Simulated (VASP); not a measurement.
# Lu (Pm-3m) in VASP: notebook, part 2 of 2

VASP 6.6.1. The steps go on from the part before.

### Step 3. Single point, LDA (29.54 Å³/atom)

This run uses another cell than the first one, of 29.54 Å³/atom.

Contents of INCAR:

```
SYSTEM = Lu
PREC = Accurate
ENCUT = 520
EDIFF = 1E-6
ISMEAR = -1
SIGMA = 0.1
LREAL = .False.
LASPH = .True.
NELM = 100
ALGO = Normal
ISIF = 2
LWAVE = .False.
LCHARG = .True.
GGA = CA
LELF = .True.
LVHAR = .True.
NBANDS = 18
```

Contents of KPOINTS:

```
Automatic mesh
0
Gamma
  12 12 12
  0 0 0
```

Contents of POSCAR:

```
Lu
1.0
    3.0911699107      0.0000000000      0.0000000000
    0.0000000000      3.0911699107      0.0000000000
    0.0000000000      0.0000000000      3.0911699107
Lu
1
Direct
    0.0000000000      0.0000000000      0.0000000000
```

Potentials or basis: VASP PAW PBE potentials, release 64 (Lu).

On the command line:

```
cat potpaw_PBE.64/Lu/POTCAR > POTCAR
mpirun -np 1 vasp_std > vasp.out
```

OUTCAR:

```text
SYSTEM = Lu
   PREC = Accurate
   ENCUT = 520
   EDIFF = 1E-6
   ISMEAR = -1
   LREAL = .False.
   LASPH = .True.
   NELM = 100
   ISIF = 2
   GGA = CA

 ion  position               nearest neighbor table
   1  0.000  0.000  0.000-

  LATTYP: Found a simple cubic cell.
 ALAT       =     3.0911699107

  Lattice vectors:

 A1 = (   3.0911699107,   0.0000000000,   0.0000000000)
 A2 = (   0.0000000000,   3.0911699107,   0.0000000000)
 A3 = (   0.0000000000,   0.0000000000,   3.0911699107)

Analysis of symmetry for initial positions (statically):
=====================================================================
 Subroutine PRICEL returns:
 Original cell was already a primitive cell.

 Routine SETGRP: Setting up the symmetry group for a
 simple cubic supercell.

 Subroutine GETGRP returns: Found 48 space group operations
 (whereof 48 operations were pure point group operations)
 out of a pool of 48 trial point group operations.

The static configuration has the point symmetry O_h .

Analysis of symmetry for dynamics (positions and initial velocities):
=====================================================================
[... 153 lines left out ...]

  energy without entropy =       -4.29443699  energy(sigma->0) =       -4.32674851

 E-fermi :   1.7927     XC(G=0): -10.8430

 val. band max:        1.7915688370   @ k =   0.4167   0.2500   0.1667
 cond. band min:       1.7941246475   @ k =   0.1667   0.0833   0.0000
 fundamental gap:      0.0025558105
 Fermi energy:         1.7926682088

 k-point     1 :       0.0000    0.0000    0.0000
  band No.  band energies     occupation
      1     -54.3625      2.00000
      2     -24.8738      2.00000
      3     -24.8738      2.00000
      4     -24.8738      2.00000
      5      -4.0096      2.00000
      6      -3.4621      2.00000
[... 481 lines left out ...]
      5      -3.5156      2.00000
      6      -3.4997      2.00000
[... 10 lines left out ...]
     17       6.4264      0.00000
     18      10.7670      0.00000

 [... further k-points ...]

------------------------ aborting loop because EDIFF is reached ----------------------------------------

  FORCE on cell =-STRESS in cart. coord.  units (eV):
  Direction    XX          YY          ZZ          XY          YZ          ZX
  --------------------------------------------------------------------------------------
  -------------------------------------------------------------------------------------
  Total       -0.2064823     -0.2064823     -0.2064823      0.0000000      0.0000000     -0.0000000
  in kB      -11.2001727    -11.2001727    -11.2001727      0.0000000      0.0000000     -0.0000000
  external PRESSURE =     -11.2001727 kB  Pullay stress =       0.0000000 kB

 VOLUME and BASIS-vectors are now :
 -----------------------------------------------------------------------------
  energy-cutoff  :      520.00
  volume of cell :       29.54
      direct lattice vectors                 reciprocal lattice vectors
     3.091169911  0.000000000  0.000000000     0.323502114  0.000000000  0.000000000
     0.000000000  3.091169911  0.000000000     0.000000000  0.323502114  0.000000000
     0.000000000  0.000000000  3.091169911     0.000000000  0.000000000  0.323502114

 POSITION                                       TOTAL-FORCE (eV/Angst)
 -----------------------------------------------------------------------------------
      0.00000      0.00000      0.00000         0.000000      0.000000      0.000000
 -----------------------------------------------------------------------------------
    total drift:                                0.000000      0.000000      0.000000

  FREE ENERGIE OF THE ION-ELECTRON SYSTEM (eV)
  ---------------------------------------------------
  free  energy   TOTEN  =        -4.3590600403 eV

  energy  without entropy=       -4.2944369879  energy(sigma->0) =       -4.32674851
```

OSZICAR:

```text
N       E                     dE             d eps       ncg     rms          rms(c)
DAV:   1     0.819105849213E+02    0.81911E+02   -0.10184E+04  3770   0.456E+03
DAV:   2     0.142647777746E+01   -0.80484E+02   -0.78730E+02  3116   0.353E+02
DAV:   3    -0.427282364592E+01   -0.56993E+01   -0.56399E+01  3388   0.729E+01
DAV:   4    -0.448844784756E+01   -0.21562E+00   -0.21443E+00  4358   0.116E+01
DAV:   5    -0.449368962353E+01   -0.52418E-02   -0.52385E-02  3522   0.148E+00    0.334E+00
DAV:   6    -0.437216328784E+01    0.12153E+00   -0.45447E-01  4610   0.111E+01    0.124E+00
DAV:   7    -0.436019985694E+01    0.11963E-01   -0.37228E-02  4160   0.148E+00    0.325E-01
DAV:   8    -0.435888093279E+01    0.13189E-02   -0.67763E-03  4842   0.667E-01    0.846E-02
DAV:   9    -0.435906488651E+01   -0.18395E-03   -0.38511E-04  3758   0.223E-01    0.548E-02
DAV:  10    -0.435906025501E+01    0.46315E-05   -0.10031E-04  4532   0.538E-02    0.356E-03
DAV:  11    -0.435906004025E+01    0.21475E-06   -0.18922E-06  2968   0.912E-03
   1 F= -.43590600E+01 E0= -.43267485E+01  d E =-.646231E-01
```

stdout:

```text
POSCAR found type information on POSCAR Lu
 POSCAR found :  1 types and       1 ions
 scaLAPACK will be used
 -----------------------------------------------------------------------------
|                                                                             |
|                                                                             |
|     You enforced a specific xc type in the INCAR file but a different       |
|     I HOPE YOU KNOW WHAT YOU ARE DOING!                                     |
|                                                                             |
 -----------------------------------------------------------------------------

 LDA part: xc-table for (Slater(with rela. corr.)+CA(PZ))
 , standard interpolation
 POSCAR, INCAR and KPOINTS ok, starting setup
 FFT: planning ... GRIDC
 FFT: planning ... GRID_SOFT
 FFT: planning ... GRID
 WAVECAR not read
 entering main loop
```

Wall time 62 s (1 thread of Intel Xeon 8259CL, shared host); peak memory 0.14 GiB.

Results:

```
Free energy            : -4.3591 eV
Pressure               : -1.1 GPa
Band gap on the k mesh : zero (an odd number of electrons rules out a gap without spin polarisation)
```

Caveat: the PAW data sets were made with another functional, which shifts forces and pressure a little; spin-orbit coupling is left out, which moves the levels of the heavy elements.

### Step 4. Single point, LDA (30.67 Å³/atom)

This run uses another cell than the first one, of 30.67 Å³/atom.

Contents of INCAR:

```
SYSTEM = Lu
  ALGO = Normal
  EDIFF = 1E-6
  ENCUT = 520
  GGA = CA
  ISIF = 2
  ISMEAR = -1
  LASPH = .TRUE.
  LCHARG = .FALSE.
  LREAL = .FALSE.
  LWAVE = .FALSE.
  NBANDS = 18
  NELM = 60
  PREC = Accurate
  SIGMA = 0.1
```

Contents of KPOINTS:

```
k-points
0
G
  12 12 12
  0 0 0
```

Contents of POSCAR:

```
Lu
1.0
    3.1303027980      0.0000000000      0.0000000000
    0.0000000000      3.1303027980      0.0000000000
    0.0000000000      0.0000000000      3.1303027980
Lu
1
Direct
    0.0000000000      0.0000000000      0.0000000000
```

Potentials or basis: VASP PAW PBE potentials, release 64 (Lu).

On the command line:

```
cat potpaw_PBE.64/Lu/POTCAR > POTCAR
mpirun -np 1 vasp_std > vasp.out
```

OUTCAR:

```text
SYSTEM = Lu
   EDIFF = 1E-6
   ENCUT = 520
   GGA = CA
   ISIF = 2
   ISMEAR = -1
   LASPH = .TRUE.
   LREAL = .FALSE.
   NELM = 60
   PREC = Accurate

 ion  position               nearest neighbor table
   1  0.000  0.000  0.000-

  LATTYP: Found a simple cubic cell.
 ALAT       =     3.1303027980

  Lattice vectors:

 A1 = (   3.1303027980,   0.0000000000,   0.0000000000)
 A2 = (   0.0000000000,   3.1303027980,   0.0000000000)
 A3 = (   0.0000000000,   0.0000000000,   3.1303027980)

[... 680 lines left out ...]
     17       6.1353      0.00000
     18      10.2989      0.00000

 [... further k-points ...]

------------------------ aborting loop because EDIFF is reached ----------------------------------------

  FORCE on cell =-STRESS in cart. coord.  units (eV):
  Direction    XX          YY          ZZ          XY          YZ          ZX
  --------------------------------------------------------------------------------------
  -------------------------------------------------------------------------------------
  Total       -0.4259162     -0.4259162     -0.4259162      0.0000000      0.0000000     -0.0000000
  in kB      -22.2472176    -22.2472176    -22.2472176      0.0000000      0.0000000     -0.0000000
  external PRESSURE =     -22.2472176 kB  Pullay stress =       0.0000000 kB

 VOLUME and BASIS-vectors are now :
 -----------------------------------------------------------------------------
  energy-cutoff  :      520.00
  volume of cell :       30.67
      direct lattice vectors                 reciprocal lattice vectors
     3.130302798  0.000000000  0.000000000     0.319457913  0.000000000  0.000000000
     0.000000000  3.130302798  0.000000000     0.000000000  0.319457913  0.000000000
     0.000000000  0.000000000  3.130302798     0.000000000  0.000000000  0.319457913

 POSITION                                       TOTAL-FORCE (eV/Angst)
 -----------------------------------------------------------------------------------
      0.00000      0.00000      0.00000         0.000000      0.000000      0.000000
 -----------------------------------------------------------------------------------
    total drift:                               -0.000000      0.000000      0.000000

  FREE ENERGIE OF THE ION-ELECTRON SYSTEM (eV)
  ---------------------------------------------------
  free  energy   TOTEN  =        -4.3475978612 eV

  energy  without entropy=       -4.2820684327  energy(sigma->0) =       -4.31483315
```

It took 57 s on 1 thread of Intel Xeon 8259CL, shared host; peak memory 0.14 GiB.

Results:

- Free energy: -4.3476 eV
- Pressure: -2.2 GPa
- Band gap on the k mesh: zero (an odd number of electrons rules out a gap without spin polarisation)

Levels at points of the mesh, in eV from the Fermi level:
```csv
k point,band 8,band 9,band 10,band 11,band 12,band 13,band 14,band 15,band 16,band 17
"(0.00, 0.00, 0.00)",-5.31,-5.27,-5.27,-5.27,-5.24,-0.52,-0.52,6.36,6.36,6.36
"(0.50, 0.00, 0.00)",-5.29,-5.25,-5.22,-5.22,-2.69,-0.11,0.29,3.34,3.34,6.69
"(0.50, 0.50, 0.00)",-5.28,-5.28,-5.23,-5.21,-1.91,-0.17,3.72,3.72,4.00,4.00
"(0.50, 0.50, 0.50)",-5.31,-5.24,-5.24,-5.24,-0.50,-0.50,-0.50,6.43,8.25,8.25
```

Caveat: the PAW data sets were made with another functional, which shifts forces and pressure a little; spin-orbit coupling is left out, which moves the levels of the heavy elements.

### Step 5. Overview

| cell | gap on the mesh (eV) | pressure (GPa) |
| --- | --- | --- |
| a = 3.051 Å, 1 atom | none | 0.1 |
| a = 3.091 Å, 1 atom | none | -1.1 |
| a = 3.130 Å, 1 atom | none | -2.2 |

Alike in all rows: task single point; level LDA; potentials or basis VASP PAW PBE potentials, release 64 (Lu); no spin polarisation; k mesh 12 × 12 × 12; cutoff (eV) 520; smearing fermi-dirac 0.1 eV.

Caveats: the PAW data sets were made with another functional, which shifts forces and pressure a little; spin-orbit coupling is left out, which moves the levels of the heavy elements.

Total energies depend on the potentials used, so only differences within one code and one set of settings carry meaning.

The gap in the log of VASP goes by the Fermi energy; the results here count the filled bands.